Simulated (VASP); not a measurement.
Crystal: CuTe.

```
Cu Te
1.0
     3.47530    0.00000    0.00000
     0.00000    3.47530    0.00000
     0.00000    0.00000    3.47530
Cu Te
1 1
Direct
  0.00000 0.00000 0.00000
  0.50000 0.50000 0.50000
```

Base run:

| Quantity | Value |
| --- | --- |
| Program | VASP 6.6.1 |
| Functional | PBEsol |
| Potentials or basis | VASP PAW PBE potentials, release 64 (Cu, Te) |
| Cutoff | 600 eV |
| k mesh | 6 × 6 × 6 |
| Occupations | gaussian, width 0.05 eV |
| Spin | collinear spin |
| Starting moments | [0.6, 0.0] μB |
| Hubbard terms | Cu d U = 5.0 eV |

Its results: pressure -4.5 GPa; net moment 0.00 μB per cell.

The run is repeated on the same cell with these changes: functional from PBEsol to PBE; moments at the start from [0.6, 0.0] to [-0.04, 0.0]. What comes out?

Pressure -0.5 GPa; net moment 0.00 μB per cell.

Caveats: the U is typed as a test and isn't derived for this compound; the cell stands under tension (at least some runs); the PAW data sets were made with another functional, which shifts forces and pressure a little (at least some runs).

Wall-clock times with 2 atoms in the input: PBEsol+U single point, 28 s; PBE+U single point, 48 s. They ran on one MPI rank of Intel Xeon 8481C. Launch command: `mpirun -np 1 vasp_std > vasp.out`. This isn't a like-for-like benchmark. The hosts were shared, so the times are rough.
